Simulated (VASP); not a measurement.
# CrRu3 (Pm-3m) in VASP: settings compared, part 2 of 2

VASP 6.6.1. The steps go on from the part before.

### Step 4. Single point, PBE+D3(BJ)

Input file INCAR:

```
SYSTEM = CrRu3
PREC = Accurate
ENCUT = 500
EDIFF = 1E-6
ISMEAR = -1
SIGMA = 0.1
LREAL = .False.
LASPH = .True.
NELM = 120
ALGO = Normal
ISIF = 2
LWAVE = .False.
LCHARG = .False.
GGA = PE
IVDW = 12
NBANDS = 35
GGA_COMPAT = .False.
```

Input file KPOINTS:

```
regular mesh
0
Gamma
  5 5 5
  0 0 0
```

Input file POSCAR:

```
CrRu3
1.0
    3.8111740000      0.0000000000      0.0000000000
    0.0000000000      3.8111740000      0.0000000000
    0.0000000000      0.0000000000      3.8111740000
Ru Cr
3 1
Direct
    0.0000000000      0.5000000000      0.5000000000
    0.5000000000      0.0000000000      0.5000000000
    0.5000000000      0.5000000000      0.0000000000
    0.0000000000      0.0000000000      0.0000000000
```

Potentials or basis: VASP PAW PBE potentials, release 64 (Ru_pv, Cr_pv).

On the command line:

```
$ cat potpaw_PBE.64/Ru_pv/POTCAR potpaw_PBE.64/Cr_pv/POTCAR > POTCAR
$ mpirun -np 1 vasp_std > vasp.out
```

OUTCAR:

```text
SYSTEM = CrRu3
   PREC = Accurate
   ENCUT = 500
   EDIFF = 1E-6
   ISMEAR = -1
   LREAL = .False.
   LASPH = .True.
   NELM = 120
   ISIF = 2
   GGA = PE
   IVDW = 12
 IVDW          = 12

 ion  position               nearest neighbor table
   1  0.000  0.500  0.500-   2 2.69   3 2.69   4 2.69   3 2.69   4 2.69   2 2.69   4 2.69   4 2.69
                             2 2.69   3 2.69   3 2.69   2 2.69
   2  0.500  0.000  0.500-   1 2.69   3 2.69   4 2.69   3 2.69   4 2.69   1 2.69   3 2.69   3 2.69
                             1 2.69   4 2.69   4 2.69   1 2.69
   3  0.500  0.500  0.000-   1 2.69   2 2.69   4 2.69   1 2.69   2 2.69   2 2.69   4 2.69   2 2.69
                             1 2.69   4 2.69   1 2.69   4 2.69
   4  0.000  0.000  0.000-   1 2.69   2 2.69   3 2.69   1 2.69   2 2.69   1 2.69   3 2.69   1 2.69
                             2 2.69   3 2.69   2 2.69   3 2.69

  LATTYP: Found a simple cubic cell.
 ALAT       =     3.8111740000

  Lattice vectors:

 A1 = (   3.8111740000,   0.0000000000,   0.0000000000)
 A2 = (   0.0000000000,   3.8111740000,   0.0000000000)
 A3 = (   0.0000000000,   0.0000000000,   3.8111740000)

Analysis of symmetry for initial positions (statically):
=====================================================================
 Subroutine PRICEL returns:
 Original cell was already a primitive cell.

 Routine SETGRP: Setting up the symmetry group for a
 simple cubic supercell.

 Subroutine GETGRP returns: Found 48 space group operations
 (whereof 48 operations were pure point group operations)
 out of a pool of 48 trial point group operations.

The static configuration has the point symmetry O_h .

Analysis of symmetry for dynamics (positions and initial velocities):
=====================================================================
 Subroutine PRICEL returns:
 Original cell was already a primitive cell.

 Routine SETGRP: Setting up the symmetry group for a
 simple cubic supercell.

[... 111 lines left out ...]
   IMIX   =      4    mixing-type and parameters
     AMIX     =   0.40;   BMIX     =  1.00
     AMIX_MAG =   1.60;   BMIX_MAG =  1.00
  volume/ion in A,a.u.               =      13.84        93.39
  Fermi-wavevector in a.u.,A,eV,Ry     =   1.623606  3.068170 35.866268  2.636096
  Thomas-Fermi vector in A             =   2.717029
   LORBIT       =      0    0 simple, 1 ext, 2 COOP (PROOUT), +10 PAW based schemes
   GGA     = PE    functional components
   LHFCALC =     F    Hartree Fock is set to
   AEXX    =    0.0000 exact exchange contribution
   IVDW    =    12    specifies the selected vdW correction
   LEPSILON=     F    determine dielectric tensor
   LRPA    =     F    only Hartree local field effects (RPA)
 non-spin polarized calculation
  energy-cutoff  :      500.00
  volume of cell :       55.36
 maximum number of plane-waves:      1413
 NGX is ok and might be reduce to    28
   NGX = 13   NGY = 13   NGZ = 13

 number of electron      54.0000000 magnetization

 Free energy of the ion-electron system (eV)
  ---------------------------------------------------
  ext. energy  EPLUGINS =         0.00000000
  ---------------------------------------------------
  free energy    TOTEN  =       -36.82450830 eV

  energy without entropy =      -36.66922117  energy(sigma->0) =      -36.74686474

 E-fermi :  11.3510     XC(G=0): -13.6696

 val. band max:       11.3415385548   @ k =   0.4000   0.2000   0.0000
 cond. band min:      11.3622674280   @ k =   0.2000   0.2000   0.2000
 fundamental gap:      0.0207288732
 Fermi energy:        11.3510301501

 k-point     1 :       0.0000    0.0000    0.0000
  band No.  band energies     occupation
      1     -32.0011      2.00000
      2     -32.0011      2.00000
      3     -32.0011      2.00000
      4     -31.5792      2.00000
      5     -31.5792      2.00000
      6     -31.5792      2.00000
[... 369 lines left out ...]
     34      14.5076      0.00000
     35      14.5480      0.00000

------------------------ aborting loop because EDIFF is reached ----------------------------------------

 Edisp (eV)   -2.22777

 E8    (eV) :    -1.0100

  FORCE on cell =-STRESS in cart. coord.  units (eV):
  Direction    XX          YY          ZZ          XY          YZ          ZX
  --------------------------------------------------------------------------------------
  -------------------------------------------------------------------------------------
  Total      -5.39129    -5.39129    -5.39129     0.00000     0.00000    -0.00000
  in kB    -156.03665  -156.03665  -156.03665     0.00000     0.00000    -0.00000
  external pressure =     -156.04 kB  Pullay stress =        0.00 kB

 VOLUME and BASIS-vectors are now :
 -----------------------------------------------------------------------------
  energy-cutoff  :      500.00
  volume of cell :       55.36
      direct lattice vectors                 reciprocal lattice vectors
     3.811174000  0.000000000  0.000000000     0.262386341  0.000000000  0.000000000
     0.000000000  3.811174000  0.000000000     0.000000000  0.262386341  0.000000000
     0.000000000  0.000000000  3.811174000     0.000000000  0.000000000  0.262386341

 POSITION                                       TOTAL-FORCE (eV/Angst)
 -----------------------------------------------------------------------------------
      0.00000      1.90559      1.90559         0.000000      0.000000      0.000000
      1.90559      0.00000      1.90559         0.000000      0.000000      0.000000
      1.90559      1.90559      0.00000         0.000000      0.000000      0.000000
      0.00000      0.00000      0.00000         0.000000      0.000000      0.000000
 -----------------------------------------------------------------------------------
    total drift:                                0.000000      0.000000      0.000000

  FREE ENERGIE OF THE ION-ELECTRON SYSTEM (eV)
  ---------------------------------------------------
  free  energy   TOTEN  =       -39.0522777512 eV

  energy  without entropy=      -38.8969906128  energy(sigma->0) =      -38.97463418
```

OSZICAR:

```text
N       E                     dE             d eps       ncg     rms          rms(c)
DAV:   1     0.657171681275E+03    0.65717E+03   -0.30889E+04   700   0.170E+03
DAV:   2    -0.148810654918E+02   -0.67205E+03   -0.65553E+03   718   0.535E+02
DAV:   3    -0.410770507887E+02   -0.26196E+02   -0.24249E+02   756   0.110E+02
DAV:   4    -0.417412859583E+02   -0.66424E+00   -0.65912E+00   814   0.160E+01
DAV:   5    -0.417591624802E+02   -0.17877E-01   -0.17874E-01   862   0.263E+00    0.253E+01
DAV:   6    -0.635676431617E+02   -0.21808E+02   -0.21733E+02   821   0.721E+01    0.561E+01
DAV:   7    -0.369989819521E+02    0.26569E+02   -0.44592E+01   793   0.646E+01    0.648E+00
DAV:   8    -0.368462813241E+02    0.15270E+00   -0.19415E+00   708   0.893E+00    0.288E+00
DAV:   9    -0.368274897094E+02    0.18792E-01   -0.56207E-02   862   0.139E+00    0.120E+00
DAV:  10    -0.368257636558E+02    0.17261E-02   -0.32390E-02   872   0.129E+00    0.746E-01
DAV:  11    -0.368246000321E+02    0.11636E-02   -0.75060E-03   883   0.563E-01    0.184E-01
DAV:  12    -0.368246276268E+02   -0.27595E-04   -0.13899E-03   886   0.268E-01    0.183E-01
DAV:  13    -0.368245145517E+02    0.11308E-03   -0.65999E-04   907   0.167E-01    0.348E-02
DAV:  14    -0.368245086589E+02    0.58928E-05   -0.29016E-05   884   0.416E-02    0.261E-03
DAV:  15    -0.368245083049E+02    0.35401E-06   -0.59885E-07   415   0.620E-03
   1 F= -.39052278E+02 E0= -.38974634E+02  d E =-.155287E+00
```

stdout:

```text
POSCAR found type information on POSCAR RuCr
 POSCAR found :  2 types and       4 ions
 scaLAPACK will be used
 LDA part: xc-table for (Slater+PW92), standard interpolation
 POSCAR, INCAR and KPOINTS ok, starting setup
 FFT: planning ... GRIDC
 FFT: planning ... GRID_SOFT
 FFT: planning ... GRID
 WAVECAR not read
 entering main loop
```

Wall time 14 s (1 thread of Intel Xeon Platinum 8559C (Emerald Rapids), shared host); peak memory 0.16 GiB.

Results:

| Item | Value |
| --- | --- |
| Free energy | -39.0523 eV |
| Pressure | -15.6 GPa |
| Band gap on the k mesh | zero (bands 27 and 28 overlap by 2.56 eV) |
| Dispersion energy per atom | -0.557 eV |

Caveat: three body term missing; the cell stands under tension; the run has no spin polarisation. Spin polarisation is off, so any magnetic state and its effect on volume and gap are missing.

### Step 5. The runs side by side

| level | smearing | gap on the mesh (eV) | pressure (GPa) |
| --- | --- | --- | --- |
| PBE | fermi-dirac 0.1 eV | none | -8.9 |
| PBE | fermi-dirac 0.15 eV | none | -8.5 |
| PBE+D3(BJ) | fermi-dirac 0.1 eV | none | -15.6 |

Alike in all rows: task single point; potentials or basis VASP PAW PBE potentials, release 64 (Ru_pv, Cr_pv); no spin polarisation; cell as given; k mesh 5 × 5 × 5; cutoff (eV) 500.

The pressure there spans -15.6 GPa (PBE+D3(BJ)) to -8.5 GPa (PBE); a positive pressure means that this level wants a larger cell, a negative one a smaller.

Caveats: the cell stands under tension; the run has no spin polarisation; three body term missing (at least some runs).

Absolute energies hang on the potentials; compare differences alone.
